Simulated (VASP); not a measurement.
# B5Ru3 (P-6m2) in VASP: notebook

Runs on B5Ru3. Level: PBE. Tasks: single point.

Everything below comes from runs of VASP 6.6.1. Logs are shortened: lines on timing, memory, paths and dates and some standing lists are left out, and cuts for length are marked.

## (1) The cell of the first run

The structure is hexagonal, space group P-6m2 (No. 187). Conventional cell: a = 2.917 Å, b = 2.917 Å, c = 10.048 Å, α = 90.00°, β = 90.00°, γ = 120.00°. B (site symmetry 3m) has 3 B at 1.85 Å and 4 Ru at 2.18 to 2.21 Å within 2.5 Å. Within 2.5 Å of B (site symmetry 3m) lie 3 B at 1.85 Å and 4 Ru at 2.19 to 2.21 Å. Within 2.9 Å of B (site symmetry -6m2) lie 6 Ru at 2.20 Å and 2 B at 2.81 Å. Ru (site symmetry 3m) has 7 B at 2.18 to 2.20 Å and 1 Ru at 2.82 Å within 2.9 Å. Ru (site symmetry -6m2) has 8 B at 2.21 Å within 2.9 Å.

## (2) Single point, PBE

Input file INCAR:

```
SYSTEM = B5Ru3
PREC = Accurate
ENCUT = 520
EDIFF = 1E-7
ISMEAR = 0
SIGMA = 0.2
LREAL = .False.
LASPH = .True.
NELM = 80
ALGO = Normal
ISIF = 2
LWAVE = .False.
LCHARG = .True.
GGA = PE
LELF = .True.
LVHAR = .True.
NBANDS = 38
```

Input file KPOINTS:

```
Automatic mesh
0
Gamma
  6 6 2
  0 0 0
```

Input file POSCAR:

```
B5Ru3
1.0
    2.9165096078      0.0000000000      0.0000000000
   -1.4582548039      2.5257714107      0.0000000000
    0.0000000000      0.0000000000     10.0480101476
B Ru
5 3
Direct
    0.3333333333      0.6666666667      0.6428487647
    0.6666666667      0.3333333333      0.7199624350
    0.3333333333      0.6666666667      0.3571512353
    0.6666666667      0.3333333333      0.2800375650
    0.6666666667      0.3333333333      0.0000000000
    0.3333333333      0.6666666667      0.1403508560
    0.3333333333      0.6666666667      0.8596491440
    0.6666666667      0.3333333333      0.5000000000
```

Potentials or basis: VASP PAW PBE potentials, release 64 (B, Ru_pv).

Launch:

```console
$ cat potpaw_PBE.64/B/POTCAR potpaw_PBE.64/Ru_pv/POTCAR > POTCAR
$ mpirun -np 1 vasp_std > vasp.out
```

OUTCAR:

```text
SYSTEM = B5Ru3
   PREC = Accurate
   ENCUT = 520
   EDIFF = 1E-7
   ISMEAR = 0
   LREAL = .False.
   LASPH = .True.
   NELM = 80
   ISIF = 2
   GGA = PE

 ion  position               nearest neighbor table
   1  0.333  0.667  0.643-   2 1.85   2 1.85   2 1.85   7 2.18   8 2.21   8 2.21   8 2.21
   2  0.667  0.333  0.720-   1 1.85   1 1.85   1 1.85   7 2.19   7 2.19   7 2.19   8 2.21
   3  0.333  0.667  0.357-   4 1.85   4 1.85   4 1.85   6 2.18   8 2.21   8 2.21   8 2.21
   4  0.667  0.333  0.280-   3 1.85   3 1.85   3 1.85   6 2.19   6 2.19   6 2.19   8 2.21
   5  0.667  0.333  0.000-   6 2.20   7 2.20   6 2.20   7 2.20   6 2.20   7 2.20
   6  0.333  0.667  0.140-   3 2.18   4 2.19   4 2.19   4 2.19   5 2.20   5 2.20   5 2.20   7 2.82

   7  0.333  0.667  0.860-   1 2.18   2 2.19   2 2.19   2 2.19   5 2.20   5 2.20   5 2.20   6 2.82

   8  0.667  0.333  0.500-   2 2.21   4 2.21   1 2.21   3 2.21   1 2.21   3 2.21   3 2.21   1 2.21

  LATTYP: Found a hexagonal cell.
 ALAT       =     2.9165096078
 C/A-ratio  =     3.4452175713

  Lattice vectors:

 A1 = (   2.9165096078,   0.0000000000,   0.0000000000)
 A2 = (  -1.4582548039,   2.5257714107,   0.0000000000)
 A3 = (   0.0000000000,   0.0000000000,  10.0480101476)

Analysis of symmetry for initial positions (statically):
=====================================================================
 Subroutine PRICEL returns:
 Original cell was already a primitive cell.

 Routine SETGRP: Setting up the symmetry group for a
 hexagonal supercell.

 Subroutine GETGRP returns: Found 12 space group operations
 (whereof 12 operations were pure point group operations)
 out of a pool of 24 trial point group operations.

The static configuration has the point symmetry D_3h.

Analysis of symmetry for dynamics (positions and initial velocities):
=====================================================================
 Subroutine PRICEL returns:
 Original cell was already a primitive cell.

 Routine SETGRP: Setting up the symmetry group for a
 hexagonal supercell.

 Subroutine GETGRP returns: Found 12 space group operations
 (whereof 12 operations were pure point group operations)
 out of a pool of 24 trial point group operations.

The dynamic configuration has the point symmetry D_3h.

 Subroutine INISYM returns: Found 12 space group operations
 (whereof 12 operations are pure point group operations),
 and found     1 'primitive' translations

----------------------------------------------------------------------------------------

                                     Primitive cell

  volume of cell :      74.0180

  direct lattice vectors                    reciprocal lattice vectors
     2.916509608  0.000000000  0.000000000     0.342875606  0.197959324  0.000000000
    -1.458254804  2.525771411  0.000000000     0.000000000  0.395918647  0.000000000
     0.000000000  0.000000000 10.048010148     0.000000000  0.000000000  0.099522192

  length of vectors
     2.916509608  2.916509608 10.048010148     0.395918647  0.395918647  0.099522192

  position of ions in fractional coordinates (direct lattice)
     0.333333333  0.666666667  0.642848765
     0.666666667  0.333333333  0.719962435
     0.333333333  0.666666667  0.357151235
     0.666666667  0.333333333  0.280037565
     0.666666667  0.333333333  0.000000000
     0.333333333  0.666666667  0.140350856
     0.333333333  0.666666667  0.859649144
     0.666666667  0.333333333  0.500000000

  ion indices of the primitive-cell ions
   primitive index   ion index
                 1           1
                 2           2
                 3           3
                 4           4
                 5           5
                 6           6
                 7           7
                 8           8

----------------------------------------------------------------------------------------

 KPOINTS: Automatic mesh

Automatic generation of k-mesh.
 Grid dimensions read from file:
 generate k-points for:    6    6    2

 Generating k-lattice:

  Cartesian coordinates                     Fractional coordinates (reciprocal lattice)
     0.057145934  0.032993221  0.000000000     0.166666667  0.000000000  0.000000000
     0.000000000  0.065986441  0.000000000     0.000000000  0.166666667  0.000000000
     0.000000000  0.000000000  0.049761096     0.000000000  0.000000000  0.500000000

  Length of vectors
     0.065986441  0.065986441  0.049761096

  Shift w.r.t. Gamma in fractional coordinates (k-lattice)
     0.000000000  0.000000000  0.000000000

 Subroutine IBZKPT returns following result:
 ===========================================

 Found     14 irreducible k-points:

 Following reciprocal coordinates:
            Coordinates               Weight
  0.000000  0.000000  0.000000      1.000000
  0.166667 -0.000000  0.000000      6.000000
  0.333333  0.000000  0.000000      6.000000
  0.500000  0.000000  0.000000      3.000000
  0.166667  0.166667  0.000000      6.000000
  0.333333  0.166667  0.000000     12.000000
  0.333333  0.333333  0.000000      2.000000
  0.000000  0.000000  0.500000      1.000000
  0.166667 -0.000000  0.500000      6.000000
  0.333333  0.000000  0.500000      6.000000
  0.500000  0.000000  0.500000      3.000000
  0.166667  0.166667  0.500000      6.000000
  0.333333  0.166667  0.500000     12.000000
  0.333333  0.333333  0.500000      2.000000
   k-points           NKPTS =     14   k-points in BZ     NKDIM =     14   number of bands    NBANDS=     38
   number of dos      NEDOS =    301   number of ions     NIONS =      8
   total plane-waves  NPLWV =  46080
   dimension x,y,z NGX =    24 NGY =   24 NGZ =   80
   dimension x,y,z NGXF=    48 NGYF=   48 NGZF=  160
   ions per type =               5   3
   NGX,Y,Z   is equivalent  to a cutoff of  13.68, 13.68, 13.24 a.u.
   NGXF,Y,Z  is equivalent  to a cutoff of  27.36, 27.36, 26.47 a.u.
 SYSTEM =  B5Ru3
   PREC   = accura    normal or accurate (medium, high low for compatibility)
   ISTART =      0    job   : 0-new  1-cont  2-samecut
   ICHARG =      2    charge: 1-file 2-atom 10-const
   ISPIN  =      1    spin polarized calculation?
   LNONCOLLINEAR =      F non collinear calculations
   LSORBIT =      F    spin-orbit coupling
   LASPH  =      T    aspherical Exc in radial PAW
   ENCUT  =  520.0 eV  38.22 Ry    6.18 a.u.   5.42  5.42 18.68*2*pi/ulx,y,z
   NELM   =     80;   NELMIN=  2; NELMDL= -5     # of ELM steps
   EDIFF  = 0.1E-06   stopping-criterion for ELM
   LREAL  =      F    real-space projection
   EDIFFG = 0.1E-05   stopping-criterion for IOM
   NSW    =      0    number of steps for IOM
   IBRION =     -1    ionic relax: 0-MD 1-quasi-New 2-CG
   NFREE  =      0    steps in history (QN), initial steepest desc. (CG)
   ISIF   =      2    stress and relaxation
   ISYM   =      2    0-nonsym 1-usesym 2-fastsym
   POTIM  = 0.5000    time-step for ionic-motion
   TEBEG  =    0.0;   TEEND  =   0.0 temperature during run
   PSTRESS=    0.0 pullay stress
   NELECT =      57.0000    total number of electrons
   NUPDOWN=      -1.0000    fix difference up-down
   EMIN   =  10.00;   EMAX   =-10.00  energy-range for DOS
   EFERMI =   0.00;   METHOD = LEGACY
   ISMEAR =     0;   SIGMA  =   0.20  broadening in eV -4-tet -1-fermi 0-gaus
   EFERMI_NEDOS =   21; number of points for ismear=-14 and -15
   IALGO  =     38    algorithm
   IMIX   =      4    mixing-type and parameters
     AMIX     =   0.40;   BMIX     =  1.00
     AMIX_MAG =   1.60;   BMIX_MAG =  1.00
  volume/ion in A,a.u.               =       9.25        62.44
  Fermi-wavevector in a.u.,A,eV,Ry     =   1.500562  2.835651 30.636052  2.251686
  Thomas-Fermi vector in A             =   2.612046
   LORBIT       =      0    0 simple, 1 ext, 2 COOP (PROOUT), +10 PAW based schemes
   GGA     = PE    functional components
   LHFCALC =     F    Hartree Fock is set to
   AEXX    =    0.0000 exact exchange contribution
   IVDW    =     0    specifies the selected vdW correction
   LEPSILON=     F    determine dielectric tensor
   LRPA    =     F    only Hartree local field effects (RPA)
 non-spin polarized calculation
 Gauss-broadening in eV      SIGMA  =   0.20
  energy-cutoff  :      520.00
  volume of cell :       74.02
 maximum number of plane-waves:      2018
 NGX is ok and might be reduce to    24
   NGX = 11   NGY = 11   NGZ = 37

 number of electron      56.9999995 magnetization

 Free energy of the ion-electron system (eV)
  ---------------------------------------------------
  ext. energy  EPLUGINS =         0.00000000
  ---------------------------------------------------
  free energy    TOTEN  =       -63.76476902 eV

  energy without entropy =      -63.72223017  energy(sigma->0) =      -63.74349959

 E-fermi :  10.8778     XC(G=0): -13.2471

 val. band max:       10.8609658262   @ k =   0.3333   0.3333   0.0000
 cond. band min:      10.9119146501   @ k =   0.5000   0.0000   0.5000
 fundamental gap:      0.0509488239
 Fermi energy:        10.8777570078

 k-point     1 :       0.0000    0.0000    0.0000
  band No.  band energies     occupation
      1     -33.2117      2.00000
      2     -33.0318      2.00000
      3     -32.8424      2.00000
      4     -32.6020      2.00000
      5     -32.6020      2.00000
      6     -32.3880      2.00000
[... 30 lines left out ...]
     37      16.5403      0.00000
     38      16.5403      0.00000

 k-point     2 :       0.1667   -0.0000    0.0000
  band No.  band energies     occupation
      1     -33.1972      2.00000
      2     -33.0162      2.00000
      3     -32.8290      2.00000
      4     -32.6968      2.00000
      5     -32.6246      2.00000
      6     -32.4846      2.00000
[... 30 lines left out ...]
     37      16.1619      0.00000
     38      16.8318      0.00000
[... 449 lines left out ...]
     37      17.0016      0.00000
     38      17.3539      0.00000

 k-point    14 :       0.3333    0.3333    0.5000
  band No.  band energies     occupation
      1     -33.1463      2.00000
      2     -32.9615      2.00000
      3     -32.8724      2.00000
      4     -32.8538      2.00000
      5     -32.7816      2.00000
      6     -32.6640      2.00000
[... 30 lines left out ...]
     37      16.7528      0.00000
     38      16.7875      0.00000

------------------------ aborting loop because EDIFF is reached ----------------------------------------

  FORCE on cell =-STRESS in cart. coord.  units (eV):
  Direction    XX          YY          ZZ          XY          YZ          ZX
  --------------------------------------------------------------------------------------
  -------------------------------------------------------------------------------------
  Total        0.1247829      0.1247829     -0.0408210     -0.0000000      0.0000000      0.0000000
  in kB        2.7010228      2.7010228     -0.8836027     -0.0000000      0.0000000      0.0000000
  external PRESSURE =       1.5061477 kB  Pullay stress =       0.0000000 kB

 VOLUME and BASIS-vectors are now :
 -----------------------------------------------------------------------------
  energy-cutoff  :      520.00
  volume of cell :       74.02
      direct lattice vectors                 reciprocal lattice vectors
     2.916509608  0.000000000  0.000000000     0.342875606  0.197959324  0.000000000
    -1.458254804  2.525771411  0.000000000     0.000000000  0.395918647  0.000000000
     0.000000000  0.000000000 10.048010148     0.000000000  0.000000000  0.099522192

 POSITION                                       TOTAL-FORCE (eV/Angst)
 -----------------------------------------------------------------------------------
     -0.00000      1.68385      6.45935        -0.000000     -0.000000      0.014094
      1.45825      0.84192      7.23419        -0.000000     -0.000000     -0.026252
     -0.00000      1.68385      3.58866        -0.000000     -0.000000     -0.014094
      1.45825      0.84192      2.81382         0.000000      0.000000      0.026252
      1.45825      0.84192      0.00000         0.000000     -0.000000      0.000000
     -0.00000      1.68385      1.41025         0.000000     -0.000000      0.002627
     -0.00000      1.68385      8.63776         0.000000     -0.000000     -0.002627
      1.45825      0.84192      5.02401         0.000000      0.000000      0.000000
 -----------------------------------------------------------------------------------
    total drift:                                0.000000     -0.000000     -0.000000

  FREE ENERGIE OF THE ION-ELECTRON SYSTEM (eV)
  ---------------------------------------------------
  free  energy   TOTEN  =       -63.7647690157 eV

  energy  without entropy=      -63.7222301724  energy(sigma->0) =      -63.74349959
```

It took 50 s on 1 thread of Intel Xeon Platinum 8175M at 2.50GHz (Skylake/Cascade Lake), shared host; peak memory 0.21 GiB.

Results:

* Free energy: -63.7648 eV
* Pressure: 0.2 GPa
* Largest force: 0.026 eV/Å

Forces on the atoms (eV/Å):
```
B    0.000  0.000  0.014
B    0.000  0.000 -0.026
B    0.000  0.000 -0.014
B    0.000  0.000  0.026
B    0.000  0.000  0.000
Ru   0.000  0.000  0.003
Ru   0.000  0.000 -0.003
Ru   0.000  0.000  0.000
```

Caveat: the k points lie up to 0.41 Å⁻¹ apart.

(Continued in part 2 of 3.)
